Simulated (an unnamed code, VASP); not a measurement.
## One calculation of Al3C, two programs

```
Al C
1.0
     4.60521    0.00000    0.00000
    -2.30261    3.98823    0.00000
     0.00000    0.00000    6.37885
Al C
6 2
Direct
  0.00000 0.00000 0.25000
  0.00000 0.00000 0.75000
  0.33333 0.66667 0.55457
  0.66667 0.33333 0.05457
  0.33333 0.66667 0.94543
  0.66667 0.33333 0.44543
  0.33333 0.66667 0.25000
  0.66667 0.33333 0.75000
```

Alike in both runs: task relaxation of cell and atoms; functional PBE; k mesh 6 × 6 × 4; occupations gaussian, width 0.1 eV; no spin polarisation.

|  | VASP | unnamed code |
| --- | --- | --- |
| version | VASP 6.6.1 | unnamed code |
| potentials or method | VASP PAW PBE potentials, release 64 (Al, C), cutoff 600 eV | scalar-relativistic, plane waves, PAW |
| valence electrons in the cell | 26 | 26 |

The unnamed code gave:

| Property | Result |
| --- | --- |
| gap on the k mesh at the Fermi level, each at its own relaxed structure (eV) | none |
| relaxed volume (Å³/atom) | 14.84 |
| relaxed cell length with the largest relative difference (Å) | 4.635 |

Question: Estimate VASP's values.

Answer: gap on the k mesh at the Fermi level, each at its own relaxed structure (eV): none; relaxed volume (Å³/atom): 14.76; relaxed cell length with the largest relative difference (Å): 4.623.

A gap of «none» marks a metal or a gap that the smearing closes.

Cost of the runs:

- unnamed code: 14 s of wall time on 1 thread of an Arm Neoverse V1, started by `dft run input.yaml --threads 1 --pin off --max-ram 2560MiB --backend cpu --events-out ev --progress --plain --runs-dir out`.

Each time is that of a single run on a shared host, so it is rough. The unnamed code's time covers its whole relaxation, of 4 steps. The unnamed code was a development build. These times show the scale of the cost.
